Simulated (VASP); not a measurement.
# Si5PdW (Cmmm) in VASP: further runs

Si5PdW is run at these levels: PBE; tasks: single point, relaxation of cell and atoms.

Everything below comes from runs of VASP 6.6.1. Logs are shortened: lines on timing, memory, paths and dates and some standing lists are left out, and cuts for length are marked.

## (1) The cell of the first run

It takes space group Cmmm (No. 65, orthorhombic). Conventional cell: a = 5.605 Å, b = 8.022 Å, c = 6.928 Å, α = 90.00°, β = 90.00°, γ = 90.00°. Within 4.5 Å of Si (site symmetry mmm) lie 16 Si at 3.00 to 4.24 Å and 2 Pd at 3.46 Å and 4 W at 4.46 Å. Si (site symmetry 2/m) has 2 Pd at 2.45 Å and 2 W at 2.45 Å and 2 Si at 2.80 Å within 3.2 Å. Si (site symmetry mm2) has 1 Si at 2.14 Å and 1 W at 2.39 Å within 2.8 Å. Pd (site symmetry mmm) has 4 Si at 2.45 Å and 2 W at 2.80 Å within 3.2 Å. W (site symmetry mmm) has 6 Si at 2.39 to 2.45 Å and 2 Pd at 2.80 Å within 3.2 Å.

The cell was generated, and may not be a known phase.

## (2) Single point, PBE

File INCAR:

```
PREC     = Accurate       # precision mode
ENCUT    = 500            # plane-wave cutoff, eV
EDIFF    = 1E-6           # SCF threshold, eV
ISMEAR   = 0              # smearing method
SIGMA    = 0.2            # smearing width, eV
LREAL    = F              # projectors in reciprocal space
LASPH    = T              # aspherical terms in the spheres
NELM     = 120            # most SCF steps
ALGO     = Normal         # electronic algorithm
ISIF     = 2              # what is computed and relaxed
LWAVE    = F              # write WAVECAR
LCHARG   = F              # write CHGCAR
GGA      = PE             # functional
NBANDS   = 31             # bands
GGA_COMPAT= F
```

File KPOINTS:

```
regular mesh
0
Gamma
  5 5 2
```

File POSCAR:

```
Si5PdW
1.0
    2.8023403926     -4.0111855604      0.0000000000
    2.8023403926      4.0111855604      0.0000000000
    0.0000000000      0.0000000000      6.9282579523
Si Pd W
5 1 1
Direct
    0.5000000000      0.5000000000      0.5000000000
    0.5000000000      0.0000000000      0.0000000000
    0.0000000000      0.5000000000      0.0000000000
    0.0000000000      0.0000000000      0.3452750252
    0.0000000000      0.0000000000      0.6547249748
    0.5000000000      0.5000000000      0.0000000000
    0.0000000000      0.0000000000      0.0000000000
```

Potentials or basis: VASP PAW PBE potentials, release 64 (Si, Pd, W_sv).

Run with:

```console
$ cat potpaw_PBE.64/Si/POTCAR potpaw_PBE.64/Pd/POTCAR potpaw_PBE.64/W_sv/POTCAR > POTCAR
$ mpirun -np 1 vasp_std > vasp.out
```

OUTCAR:

```text
PREC = Accurate
   ENCUT = 500
   EDIFF = 1E-6
   ISMEAR = 0
   LREAL = F
   LASPH = T
   NELM = 120
   ISIF = 2
   GGA = PE

 ion  position               nearest neighbor table
   1  0.500  0.500  0.500-   4 3.00   5 3.00   4 3.00   5 3.00
   2  0.500  0.000  0.000-   6 2.45   7 2.45   6 2.45   7 2.45   3 2.80   3 2.80
   3  0.000  0.500  0.000-   6 2.45   7 2.45   7 2.45   6 2.45   2 2.80   2 2.80
   4  0.000  0.000  0.345-   5 2.14   7 2.39   1 3.00   1 3.00
   5  0.000  0.000  0.655-   4 2.14   7 2.39   1 3.00   1 3.00
   6  0.500  0.500  0.000-   2 2.45   3 2.45   2 2.45   3 2.45   7 2.80   7 2.80
   7  0.000  0.000  0.000-   4 2.39   5 2.39   2 2.45   3 2.45   3 2.45   2 2.45   6 2.80   6 2.80

  LATTYP: Found a base centered orthorhombic cell.
 ALAT       =     5.6046807852
 B/A-ratio  =     1.4313698546
 C/A-ratio  =     1.2361556738

  Lattice vectors:

 A1 = (   2.8023403926,  -4.0111855604,   0.0000000000)
 A2 = (   2.8023403926,   4.0111855604,   0.0000000000)
 A3 = (   0.0000000000,   0.0000000000,   6.9282579523)

Analysis of symmetry for initial positions (statically):
=====================================================================
 Subroutine PRICEL returns:
 Original cell was already a primitive cell.

 Routine SETGRP: Setting up the symmetry group for a
 base centered orthorhombic supercell.

 Subroutine GETGRP returns: Found  8 space group operations
 (whereof  8 operations were pure point group operations)
 out of a pool of  8 trial point group operations.

The static configuration has the point symmetry D_2h.

Analysis of symmetry for dynamics (positions and initial velocities):
=====================================================================
 Subroutine PRICEL returns:
 Original cell was already a primitive cell.

 Routine SETGRP: Setting up the symmetry group for a
 base centered orthorhombic supercell.

 Subroutine GETGRP returns: Found  8 space group operations
 (whereof  8 operations were pure point group operations)
 out of a pool of  8 trial point group operations.

The dynamic configuration has the point symmetry D_2h.

 Subroutine INISYM returns: Found  8 space group operations
 (whereof  8 operations are pure point group operations),
 and found     1 'primitive' translations

----------------------------------------------------------------------------------------

                                     Primitive cell

  volume of cell :     155.7570

  direct lattice vectors                    reciprocal lattice vectors
     2.802340393 -4.011185560  0.000000000     0.178422293 -0.124651426  0.000000000
     2.802340393  4.011185560  0.000000000     0.178422293  0.124651426  0.000000000
     0.000000000  0.000000000  6.928257952     0.000000000  0.000000000  0.144336427

  length of vectors
     4.893130008  4.893130008  6.928257952     0.217652229  0.217652229  0.144336427

  position of ions in fractional coordinates (direct lattice)
     0.500000000  0.500000000  0.500000000
     0.500000000  0.000000000  0.000000000
     0.000000000  0.500000000  0.000000000
     0.000000000  0.000000000  0.345275025
     0.000000000  0.000000000  0.654724975
     0.500000000  0.500000000  0.000000000
     0.000000000  0.000000000  0.000000000

  ion indices of the primitive-cell ions
   primitive index   ion index
                 1           1
                 2           2
                 3           3
                 4           4
                 5           5
                 6           6
                 7           7

----------------------------------------------------------------------------------------

 KPOINTS: regular mesh

Automatic generation of k-mesh.
 Grid dimensions read from file:
 generate k-points for:    5    5    2

 Generating k-lattice:

  Cartesian coordinates                     Fractional coordinates (reciprocal lattice)
     0.035684459 -0.024930285  0.000000000     0.200000000  0.000000000  0.000000000
     0.035684459  0.024930285  0.000000000     0.000000000  0.200000000  0.000000000
     0.000000000  0.000000000  0.072168214     0.000000000  0.000000000  0.500000000

  Length of vectors
     0.043530446  0.043530446  0.072168214

  Shift w.r.t. Gamma in fractional coordinates (k-lattice)
     0.000000000  0.000000000  0.000000000

 Subroutine IBZKPT returns following result:
 ===========================================

 Found     18 irreducible k-points:

 Following reciprocal coordinates:
            Coordinates               Weight
  0.000000  0.000000  0.000000      1.000000
  0.200000  0.000000  0.000000      4.000000
  0.400000 -0.000000  0.000000      4.000000
  0.200000  0.200000  0.000000      2.000000
  0.400000  0.200000  0.000000      4.000000
 -0.400000  0.200000  0.000000      4.000000
[... 10 lines left out ...]
  0.400000  0.400000  0.500000      2.000000
 -0.400000  0.400000  0.500000      2.000000
   k-points           NKPTS =     18   k-points in BZ     NKDIM =     18   number of bands    NBANDS=     31
   number of dos      NEDOS =    301   number of ions     NIONS =      7
   total plane-waves  NPLWV =  69984
   dimension x,y,z NGX =    36 NGY =   36 NGZ =   54
   dimension x,y,z NGXF=    72 NGYF=   72 NGZF=  108
   ions per type =               5   1   1
   NGX,Y,Z   is equivalent  to a cutoff of  12.23, 12.23, 12.96 a.u.
   NGXF,Y,Z  is equivalent  to a cutoff of  24.46, 24.46, 25.91 a.u.
 SYSTEM =  unknown system
   PREC   = accura    normal or accurate (medium, high low for compatibility)
   ISTART =      0    job   : 0-new  1-cont  2-samecut
   ICHARG =      2    charge: 1-file 2-atom 10-const
   ISPIN  =      1    spin polarized calculation?
   LNONCOLLINEAR =      F non collinear calculations
   LSORBIT =      F    spin-orbit coupling
   LASPH  =      T    aspherical Exc in radial PAW
   ENCUT  =  500.0 eV  36.75 Ry    6.06 a.u.   8.92  8.92 12.63*2*pi/ulx,y,z
   NELM   =    120;   NELMIN=  2; NELMDL= -5     # of ELM steps
   EDIFF  = 0.1E-05   stopping-criterion for ELM
   LREAL  =      F    real-space projection
   EDIFFG = 0.1E-04   stopping-criterion for IOM
   NSW    =      0    number of steps for IOM
   IBRION =     -1    ionic relax: 0-MD 1-quasi-New 2-CG
   NFREE  =      0    steps in history (QN), initial steepest desc. (CG)
   ISIF   =      2    stress and relaxation
   ISYM   =      2    0-nonsym 1-usesym 2-fastsym
   POTIM  = 0.5000    time-step for ionic-motion
   TEBEG  =    0.0;   TEEND  =   0.0 temperature during run
   PSTRESS=    0.0 pullay stress
   NELECT =      44.0000    total number of electrons
   NUPDOWN=      -1.0000    fix difference up-down
   EMIN   =  10.00;   EMAX   =-10.00  energy-range for DOS
   EFERMI =   0.00;   METHOD = LEGACY
   ISMEAR =     0;   SIGMA  =   0.20  broadening in eV -4-tet -1-fermi 0-gaus
   EFERMI_NEDOS =   21; number of points for ismear=-14 and -15
   IALGO  =     38    algorithm
   IMIX   =      4    mixing-type and parameters
     AMIX     =   0.40;   BMIX     =  1.00
     AMIX_MAG =   1.60;   BMIX_MAG =  1.00
  volume/ion in A,a.u.               =      22.25       150.16
  Fermi-wavevector in a.u.,A,eV,Ry     =   1.074179  2.029903 15.699214  1.153860
  Thomas-Fermi vector in A             =   2.209999
   LORBIT       =      0    0 simple, 1 ext, 2 COOP (PROOUT), +10 PAW based schemes
   GGA     = PE    functional components
   LHFCALC =     F    Hartree Fock is set to
   AEXX    =    0.0000 exact exchange contribution
   IVDW    =     0    specifies the selected vdW correction
   LEPSILON=     F    determine dielectric tensor
   LRPA    =     F    only Hartree local field effects (RPA)
 non-spin polarized calculation
 Gauss-broadening in eV      SIGMA  =   0.20
  energy-cutoff  :      500.00
  volume of cell :      155.76
 maximum number of plane-waves:      3980
   NGX = 17   NGY = 17   NGZ = 25

 number of electron      44.0000002 magnetization

 Free energy of the ion-electron system (eV)
  ---------------------------------------------------
  ext. energy  EPLUGINS =         0.00000000
  ---------------------------------------------------
  free energy    TOTEN  =       -40.77829386 eV

  energy without entropy =      -40.68686152  energy(sigma->0) =      -40.73257769

 E-fermi :   5.4659     XC(G=0):  -9.5772

 val. band max:        5.4620115032   @ k =   0.4000   0.2000   0.5000
 cond. band min:       5.5016504300   @ k =   0.0000   0.0000   0.5000
 fundamental gap:      0.0396389269
 Fermi energy:         5.4659071880

 k-point     1 :       0.0000    0.0000    0.0000
  band No.  band energies     occupation
      1     -68.1035      2.00000
      2     -32.5444      2.00000
      3     -32.4212      2.00000
      4     -32.3885      2.00000
      5      -5.5938      2.00000
      6      -4.1140      2.00000
[... 23 lines left out ...]
     30       8.9146      0.00000
     31       9.3784      0.00000

 k-point     2 :       0.2000    0.0000    0.0000
  band No.  band energies     occupation
      1     -68.1035      2.00000
      2     -32.5444      2.00000
      3     -32.4221      2.00000
      4     -32.3903      2.00000
      5      -5.3250      2.00000
      6      -3.9351      2.00000
[... 23 lines left out ...]
     30       9.4051      0.00000
     31       9.5411      0.00000

 k-point     3 :       0.4000   -0.0000    0.0000
  band No.  band energies     occupation
      1     -68.1034      2.00000
      2     -32.5444      2.00000
      3     -32.4237      2.00000
      4     -32.3932      2.00000
      5      -4.6909      2.00000
      6      -3.5166      2.00000
[... 499 lines left out ...]
     30       8.8133      0.00000
     31       9.6984      0.00000

 k-point    18 :      -0.4000    0.4000    0.5000
  band No.  band energies     occupation
      1     -68.1035      2.00000
      2     -32.5443      2.00000
      3     -32.4259      2.00000
      4     -32.3907      2.00000
      5      -4.1541      2.00000
      6      -3.7227      2.00000
[... 23 lines left out ...]
     30       8.8231      0.00000
     31       9.0772      0.00000

------------------------ aborting loop because EDIFF is reached ----------------------------------------

  FORCE on cell =-STRESS in cart. coord.  units (eV):
  Direction    XX          YY          ZZ          XY          YZ          ZX
  --------------------------------------------------------------------------------------
  -------------------------------------------------------------------------------------
  Total       -0.2307771     -0.0348723      0.2459904      0.0000000      0.0000000      0.0000000
  in kB       -2.3738627     -0.3587095      2.5303530      0.0000000      0.0000000      0.0000000
  external PRESSURE =      -0.0674064 kB  Pullay stress =       0.0000000 kB

 VOLUME and BASIS-vectors are now :
 -----------------------------------------------------------------------------
  energy-cutoff  :      500.00
  volume of cell :      155.76
      direct lattice vectors                 reciprocal lattice vectors
     2.802340393 -4.011185560  0.000000000     0.178422293 -0.124651426  0.000000000
     2.802340393  4.011185560  0.000000000     0.178422293  0.124651426  0.000000000
     0.000000000  0.000000000  6.928257952     0.000000000  0.000000000  0.144336427

 POSITION                                       TOTAL-FORCE (eV/Angst)
 -----------------------------------------------------------------------------------
      2.80234      0.00000      3.46413         0.000000     -0.000000     -0.000000
      1.40117     -2.00559      0.00000         0.000000     -0.000000     -0.000000
      1.40117      2.00559      0.00000         0.000000     -0.000000     -0.000000
      0.00000      0.00000      2.39215        -0.000000     -0.000000     -0.033962
      0.00000      0.00000      4.53610        -0.000000     -0.000000      0.033962
      2.80234      0.00000      0.00000         0.000000      0.000000     -0.000000
      0.00000      0.00000      0.00000         0.000000     -0.000000     -0.000000
 -----------------------------------------------------------------------------------
    total drift:                                0.000000      0.000000     -0.000000

  FREE ENERGIE OF THE ION-ELECTRON SYSTEM (eV)
  ---------------------------------------------------
  free  energy   TOTEN  =       -40.7782938612 eV

  energy  without entropy=      -40.6868615173  energy(sigma->0) =      -40.73257769
```

Wall time 87 s (1 thread of Intel Xeon 8481C, shared host); peak memory 0.29 GiB.

Results:

```yaml
Free_energy: -40.7783 eV
Pressure: 0.0 GPa
Largest_force: 0.034 eV/Å
Band_gap_on_the_k_mesh: zero (bands 22 and 23 overlap by 0.81 eV)
```

Forces in eV/Å, atoms in the order of the input:
```
Si   0.000  0.000  0.000
Si   0.000  0.000  0.000
Si   0.000  0.000  0.000
Si   0.000  0.000 -0.034
Si   0.000  0.000  0.034
Pd   0.000  0.000  0.000
W    0.000  0.000  0.000
```

Stress tensor (GPa, compression positive):
```
-0.24  0.00  0.00
 0.00 -0.04  0.00
 0.00  0.00  0.25
```

Caveat: the k points lie up to 0.45 Å⁻¹ apart, too coarse for converged energies and pressures of a metal; spin-orbit coupling is left out, which moves the levels of the heavy elements.

[end of part 1 of 2]

The gap in the log of VASP goes by the Fermi energy; the results here count the filled bands.